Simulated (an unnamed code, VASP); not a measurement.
**One calculation of InSe, two programs**

```
In Se
1.0
     1.85793    0.99995    8.26935
    -2.14207    1.05995    8.32935
    -0.09011   -2.43415    8.35131
In Se
2 2
Direct
  0.00000 0.00000 0.00000
  0.11220 0.11220 0.11220
  0.61550 0.61550 0.61550
  0.83000 0.83000 0.83000
```

Change from the starting cell: equal xy, yz and zx shear strains of -3 %.

Alike in both runs: task single point; functional PBEsol; k mesh 7 × 7 × 7; occupations fermi-dirac, width 0.01 eV; no spin polarisation.

```csv
,VASP,unnamed code
version,VASP 6.6.1,unnamed code
potentials or method,"VASP PAW PBE potentials, release 64 (In_d, Se), cutoff 520 eV","all-electron LAPW, scalar-relativistic"
```

VASP gave:

| Item | Value |
| --- | --- |
| gap on the k mesh at the Fermi level (eV) | 0.63 |
| pressure (GPa) | 0.5 |
| traceless stress, the component that is largest in VASP (GPa) | 1.21 |
| rms of the force components (eV/Å) | 0.211 |

Problem. Estimate the unnamed code's values.

Solution. gap on the k mesh at the Fermi level (eV): 0.64; pressure (GPa): 0.4; traceless stress, the component that is largest in VASP (GPa): 1.21; rms of the force components (eV/Å): 0.207.

VASP's potentials were made for PBE, not for PBEsol. Atom by atom the forces differ by 0.011 eV/Å (rms over components). The unnamed code ran all-electron here, and VASP with PAW potentials.

Run times:

|  | VASP | unnamed code |
| --- | --- | --- |
| wall time | not given | 235 s |
| run on | 1 core | 1 thread |
| processor | virtual AMD Turin | Intel Xeon 6975P-C (Granite Rapids) |
| launch command | `mpirun -np 1 vasp_std > vasp.out` | `dft run input.yaml --threads 1 --pin off --max-ram 6144MiB --backend cpu --events-out ev --progress --plain --runs-dir out` |

Each time is that of a single run on a host shared with other jobs, which can slow it. A time includes anything else that the run computed. The unnamed code was a development build.
